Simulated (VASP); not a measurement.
# BN in VASP: relaxation of the atoms with PBE+D3(BJ)

Aim: the relaxation of the atoms of BN with PBE+D3(BJ).

All numbers are computed with VASP 6.6.1; they aren't measurements. Logs are shortened: lines on timing, memory, paths and dates and some standing lists are left out, and cuts for length are marked.

### 1 The cell of the first run

The cell holds a slab with vacuum, 4 atoms: a = 2.509 Å, b = 2.509 Å, c = 17.500 Å, α = 90.00°, β = 90.00°, γ = 120.00°.

### 2 Relaxation of the atoms, PBE+D3(BJ) (layers slid over each other)

Input file INCAR:

```
SYSTEM = BN
ALGO = Normal
DIPOL = 0.5 0.5 0.356
EDIFF = 1E-7
EDIFFG = -0.003
ENCUT = 520
GGA = PE
GGA_COMPAT = .False.
IBRION = 2
IDIPOL = 3
ISIF = 2
ISMEAR = 0
IVDW = 12
LASPH = .True.
LCHARG = .False.
LDIPOL = .True.
LREAL = .False.
LWAVE = .False.
NELM = 120
NELMDL = -8
NELMIN = 4
NSW = 40
PREC = Accurate
SIGMA = 0.05
```

Input file KPOINTS:

```
k-points
0
Gamma
  12 12 1
  0 0 0
```

Input file POSCAR:

```
BN
1.0
    2.5088397655      0.0000000000      0.0000000000
   -1.2544198827      2.1727189709      0.0000000000
    0.0000000000      0.0000000000     17.5000000000
B N
2 2
Selective dynamics
Direct
    0.3333333333      0.6666666667      0.2571428571  F F F
    0.3333333333      1.1666666667      0.4545028885  F F T
    0.6666666667      0.3333333333      0.2570922606  F F T
    0.6666666667      0.8333333333      0.4545534779  F F T
```

Potentials or basis: VASP PAW PBE potentials, release 64 (B, N).

Started as:

```console
$ cat potpaw_PBE.64/B/POTCAR potpaw_PBE.64/N/POTCAR > POTCAR
$ mpirun -np 1 vasp_std > vasp.out
```

OUTCAR:

```text
SYSTEM = BN
   EDIFF = 1E-7
   EDIFFG = -0.003
   ENCUT = 520
   GGA = PE
   IBRION = 2
   ISIF = 2
   ISMEAR = 0
   IVDW = 12
   LASPH = .True.
   LREAL = .False.
   NELM = 120
   NELMDL = -8
   NELMIN = 4
   NSW = 40
   PREC = Accurate
 IVDW          = 12

 ion  position               nearest neighbor table
   1  0.333  0.667  0.257-   3 1.45   3 1.45   3 1.45
   2  0.333  0.167  0.455-   4 1.45   4 1.45   4 1.45
   3  0.667  0.333  0.257-   1 1.45   1 1.45   1 1.45
   4  0.667  0.833  0.455-   2 1.45   2 1.45   2 1.45

  LATTYP: Found a hexagonal cell.
 ALAT       =     2.5088397655
 C/A-ratio  =     6.9753358667

  Lattice vectors:

 A1 = (   2.5088397655,   0.0000000000,   0.0000000000)
 A2 = (  -1.2544198827,   2.1727189709,   0.0000000000)
 A3 = (   0.0000000000,   0.0000000000,  17.5000000000)

Analysis of symmetry for initial positions (statically):
=====================================================================
 Subroutine PRICEL returns:
 Original cell was already a primitive cell.

 Routine SETGRP: Setting up the symmetry group for a
 hexagonal supercell.

 Subroutine GETGRP returns: Found  4 space group operations
 (whereof  2 operations were pure point group operations)
 out of a pool of 24 trial point group operations.

The static configuration has the point symmetry C_1h.
 The point group associated with its full space group is C_2v.

Analysis of symmetry for dynamics (positions and initial velocities):
=====================================================================
 Subroutine PRICEL returns:
 Original cell was already a primitive cell.

 Routine SETGRP: Setting up the symmetry group for a
 hexagonal supercell.

 Subroutine GETGRP returns: Found  4 space group operations
 (whereof  2 operations were pure point group operations)
 out of a pool of 24 trial point group operations.

The dynamic configuration has the point symmetry C_1h.
 The point group associated with its full space group is C_2v.

Analysis of constrained symmetry for selective dynamics:
=====================================================================
 Subroutine PRICEL returns:
 Original cell was already a primitive cell.

 Routine SETGRP: Setting up the symmetry group for a
 hexagonal supercell.

 Subroutine GETGRP returns: Found  2 space group operations
 (whereof  2 operations were pure point group operations)
 out of a pool of 24 trial point group operations.

The constrained configuration has the point symmetry C_1h.

 Subroutine INISYM returns: Found  2 space group operations
 (whereof  2 operations are pure point group operations),
 and found     1 'primitive' translations

----------------------------------------------------------------------------------------

                                     Primitive cell

  volume of cell :      95.3926

  direct lattice vectors                    reciprocal lattice vectors
     2.508839765  0.000000000  0.000000000     0.398590621  0.230126402  0.000000000
    -1.254419883  2.172718971  0.000000000     0.000000000  0.460252805  0.000000000
     0.000000000  0.000000000 17.500000000     0.000000000  0.000000000  0.057142857

  length of vectors
     2.508839765  2.508839765 17.500000000     0.460252805  0.460252805  0.057142857

  position of ions in fractional coordinates (direct lattice)
     0.333333333  0.666666667  0.257142857
     0.333333333  0.166666667  0.454502889
     0.666666667  0.333333333  0.257092261
     0.666666667  0.833333333  0.454553478

  ion indices of the primitive-cell ions
   primitive index   ion index
                 1           1
                 2           2
                 3           3
                 4           4

----------------------------------------------------------------------------------------

 KPOINTS: k-points

Automatic generation of k-mesh.
 Grid dimensions read from file:
 generate k-points for:   12   12    1

 Generating k-lattice:

  Cartesian coordinates                     Fractional coordinates (reciprocal lattice)
     0.033215885  0.019177200  0.000000000     0.083333333  0.000000000  0.000000000
     0.000000000  0.038354400  0.000000000     0.000000000  0.083333333  0.000000000
     0.000000000  0.000000000  0.057142857     0.000000000  0.000000000  1.000000000

  Length of vectors
     0.038354400  0.038354400  0.057142857

  Shift w.r.t. Gamma in fractional coordinates (k-lattice)
     0.000000000  0.000000000  0.000000000

 Subroutine IBZKPT returns following result:
 ===========================================

 Found     43 irreducible k-points:

 Following reciprocal coordinates:
            Coordinates               Weight
  0.000000  0.000000  0.000000      1.000000
  0.083333  0.000000  0.000000      2.000000
  0.000000  0.083333  0.000000      4.000000
  0.166667  0.000000  0.000000      2.000000
  0.000000  0.166667  0.000000      4.000000
  0.250000  0.000000  0.000000      2.000000
[... 16 lines left out ...]
 -0.083333  0.416667  0.000000      4.000000
 -0.416667  0.333333  0.000000      4.000000
 [... further k-points ...]
   k-points           NKPTS =     43   k-points in BZ     NKDIM =     43   number of bands    NBANDS=     12
   number of dos      NEDOS =    301   number of ions     NIONS =      4
   total plane-waves  NPLWV =  56000
   dimension x,y,z NGX =    20 NGY =   20 NGZ =  140
   dimension x,y,z NGXF=    40 NGYF=   40 NGZF=  280
   ions per type =               2   2
   NGX,Y,Z   is equivalent  to a cutoff of  13.25, 13.25, 13.30 a.u.
   NGXF,Y,Z  is equivalent  to a cutoff of  26.51, 26.51, 26.60 a.u.
 SYSTEM =  BN
   PREC   = accura    normal or accurate (medium, high low for compatibility)
   ISTART =      0    job   : 0-new  1-cont  2-samecut
   ICHARG =      2    charge: 1-file 2-atom 10-const
   ISPIN  =      1    spin polarized calculation?
   LNONCOLLINEAR =      F non collinear calculations
   LSORBIT =      F    spin-orbit coupling
   LASPH  =      T    aspherical Exc in radial PAW
   ENCUT  =  520.0 eV  38.22 Ry    6.18 a.u.   4.66  4.66 32.54*2*pi/ulx,y,z
   NELM   =    120;   NELMIN=  4; NELMDL= -8     # of ELM steps
   EDIFF  = 0.1E-06   stopping-criterion for ELM
   LREAL  =      F    real-space projection
   EDIFFG = -.3E-02   stopping-criterion for IOM
   NSW    =     40    number of steps for IOM
   IBRION =      2    ionic relax: 0-MD 1-quasi-New 2-CG
   NFREE  =      1    steps in history (QN), initial steepest desc. (CG)
   ISIF   =      2    stress and relaxation
   ISYM   =      2    0-nonsym 1-usesym 2-fastsym
   POTIM  = 0.5000    time-step for ionic-motion
   TEBEG  =    0.0;   TEEND  =   0.0 temperature during run
   PSTRESS=    0.0 pullay stress
   NELECT =      16.0000    total number of electrons
   NUPDOWN=      -1.0000    fix difference up-down
   EMIN   =  10.00;   EMAX   =-10.00  energy-range for DOS
   EFERMI =   0.00;   METHOD = LEGACY
   ISMEAR =     0;   SIGMA  =   0.05  broadening in eV -4-tet -1-fermi 0-gaus
   EFERMI_NEDOS =   21; number of points for ismear=-14 and -15
   IALGO  =     38    algorithm
   IMIX   =      4    mixing-type and parameters
     AMIX     =   0.40;   BMIX     =  1.00
     AMIX_MAG =   1.60;   BMIX_MAG =  1.00
  volume/ion in A,a.u.               =      23.85       160.94
  Fermi-wavevector in a.u.,A,eV,Ry     =   0.902838  1.706117 11.090340  0.815117
  Thomas-Fermi vector in A             =   2.026091
   LORBIT       =      0    0 simple, 1 ext, 2 COOP (PROOUT), +10 PAW based schemes
   GGA     = PE    functional components
   LHFCALC =     F    Hartree Fock is set to
   AEXX    =    0.0000 exact exchange contribution
   IVDW    =    12    specifies the selected vdW correction
   LEPSILON=     F    determine dielectric tensor
   LRPA    =     F    only Hartree local field effects (RPA)
 conjugate gradient relaxation of ions
 non-spin polarized calculation
 Gauss-broadening in eV      SIGMA  =   0.05
  energy-cutoff  :      520.00
  volume of cell :       95.39
 maximum number of plane-waves:      2588
   NGX =  9   NGY =  9   NGZ = 65

--------------------------------------- Ionic step        1  -------------------------------------------

 number of electron      16.0000000 magnetization

 Free energy of the ion-electron system (eV)
  ---------------------------------------------------
  ext. energy  EPLUGINS =         0.00000000
  ---------------------------------------------------
  free energy    TOTEN  =       -35.18654926 eV

  energy without entropy =      -35.18654926  energy(sigma->0) =      -35.18654926

------------------------ aborting loop because EDIFF is reached ----------------------------------------

 Edisp (eV)   -0.41327

 E8    (eV) :    -0.1269
[... 111 lines left out ...]
  FREE ENERGIE OF THE ION-ELECTRON SYSTEM (eV)
  ---------------------------------------------------
  free  energy   TOTEN  =       -35.5998350134 eV

  energy  without entropy=      -35.5998350134  energy(sigma->0) =      -35.59983501

 vacuum level on the upper side and lower side of the slab       (xc-potential included)        -0.037         0.014

 dipolmoment           0.000000      0.000000      0.000191 electrons x Angstroem

[... ionic steps 4 to 19 ...]

--------------------------------------- Ionic step       20  -------------------------------------------

 number of electron      16.0000000 magnetization

------------------------ aborting loop because EDIFF is reached ----------------------------------------
[... 79 lines left out ...]
--------------------------------------- Ionic step       22  -------------------------------------------

 number of electron      16.0000000 magnetization

 dipolmoment           0.000000      0.000000     -0.000032 electrons x Angstroem

 Free energy of the ion-electron system (eV)
  ---------------------------------------------------
  ext. energy  EPLUGINS =         0.00000000
  ---------------------------------------------------
  free energy    TOTEN  =       -35.18131017 eV

  energy without entropy =      -35.18131017  energy(sigma->0) =      -35.18131017

 E-fermi :  -2.4656     XC(G=0):  -4.3100

 val. band max:       -2.6991479128   @ k =   0.3333   0.3333   0.0000
 cond. band min:       1.4956651920   @ k =   0.5000   0.0000   0.0000
 fundamental gap:      4.1948131048
 Fermi energy:        -2.4656200539

 k-point     1 :       0.0000    0.0000    0.0000
  band No.  band energies     occupation
      1     -20.4603      2.00000
      2     -20.3340      2.00000
      3      -8.4480      2.00000
      4      -7.4972      2.00000
      5      -4.1115      2.00000
      6      -4.1071      2.00000
      7      -4.1015      2.00000
      8      -4.0949      2.00000
      9       2.0145      0.00000
     10       2.5766      0.00000
     11       3.4574      0.00000
     12       4.9719      0.00000
[... 331 lines left out ...]
 k-point    24 :      -0.4167    0.3333    0.0000
  band No.  band energies     occupation
      1     -18.0148      2.00000
      2     -17.9412      2.00000
      3     -10.3697      2.00000
      4     -10.3451      2.00000
      5      -6.9620      2.00000
      6      -6.9409      2.00000
      7      -4.9746      2.00000
      8      -4.3331      2.00000
      9       3.4186      0.00000
     10       3.5314      0.00000
     11       6.2406      0.00000
     12       7.0886      0.00000

 [... further k-points ...]

------------------------ aborting loop because EDIFF is reached ----------------------------------------

 vacuum level on the upper side and lower side of the slab       (xc-potential included)        -0.012        -0.011

 Edisp (eV)   -0.41910

 E8    (eV) :    -0.1289

  FORCE on cell =-STRESS in cart. coord.  units (eV):
  Direction    XX          YY          ZZ          XY          YZ          ZX
  --------------------------------------------------------------------------------------
  -------------------------------------------------------------------------------------
  Total      -0.10440    -0.06372    -0.04257    -0.03523     0.00000     0.00000
  in kB      -1.75345    -1.07018    -0.71503    -0.59173     0.00003     0.00005
  external pressure =       -1.18 kB  Pullay stress =        0.00 kB
[... 19 lines left out ...]
  FREE ENERGIE OF THE ION-ELECTRON SYSTEM (eV)
  ---------------------------------------------------
  free  energy   TOTEN  =       -35.6004097391 eV

  energy  without entropy=      -35.6004097391  energy(sigma->0) =      -35.60040974

 reached required accuracy - stopping structural energy minimisation

 vacuum level on the upper side and lower side of the slab         3.061         3.061
```

Run time: 19 min. Hardware: 1 thread of Intel Xeon 8259CL, shared host; peak memory 0.26 GiB.

What came out:

```
Free energy                : -35.6004 eV
Energy gained by relaxing  : 0.1 meV/atom
Ionic steps                : 22
Band gap on the k mesh     : 4.19 eV (least direct gap 4.43 eV)
Dispersion energy per atom : -0.105 eV
```

The path:
| step | energy change (eV) | largest force on free atoms (eV/Å) | pressure (GPa) |
| --- | --- | --- | --- |
| 1 | 0.0000 | 0.0094 | -0.14 |
| 2 | 0.0000 | 0.0081 | -0.14 |
| 3 | 0.0000 | 0.0141 | -0.14 |
| 4 | 0.0000 | 0.0125 | -0.14 |
| 5 | 0.0000 | 0.0120 | -0.14 |
| 6 | -0.0001 | 0.0161 | -0.14 |
| 7 | -0.0001 | 0.0337 | -0.14 |
| 8 | -0.0001 | 0.0688 | -0.14 |
| 9 | -0.0001 | 0.0460 | -0.14 |
| 10 | -0.0001 | 0.0461 | -0.14 |
| 11 | -0.0001 | 0.0463 | -0.14 |
| 12 | -0.0001 | 0.0462 | -0.14 |
| 13 | -0.0002 | 0.0464 | -0.13 |
| 14 | -0.0002 | 0.0463 | -0.13 |
| 15 | -0.0003 | 0.0460 | -0.13 |
| 16 | -0.0005 | 0.0450 | -0.13 |
| 17 | -0.0004 | 0.0470 | -0.11 |
| 18 | -0.0005 | 0.0444 | -0.12 |
| 19 | -0.0006 | 0.0131 | -0.12 |
| 20 | -0.0006 | 0.0153 | -0.12 |
| 21 | -0.0006 | 0.0039 | -0.12 |
| 22 | -0.0006 | 0.0017 | -0.12 |

Final structure:
```cif
data_structure
_symmetry_space_group_name_H-M 'P 1'
_symmetry_Int_Tables_number 1
_cell_length_a 2.5088
_cell_length_b 2.5088
_cell_length_c 17.5000
_cell_angle_alpha 90.000
_cell_angle_beta 90.000
_cell_angle_gamma 120.000
_cell_volume 95.39
loop_
_atom_site_label
_atom_site_type_symbol
_atom_site_fract_x
_atom_site_fract_y
_atom_site_fract_z
_atom_site_occupancy
B1 B 0.33333 0.66667 0.25714 1
B2 B 0.33333 0.16667 0.45058 1
N1 N 0.66667 0.33333 0.25707 1
N2 N 0.66667 0.83333 0.45065 1
```

Caveat: the cell differs from its parent crystal (layers slid over each other).
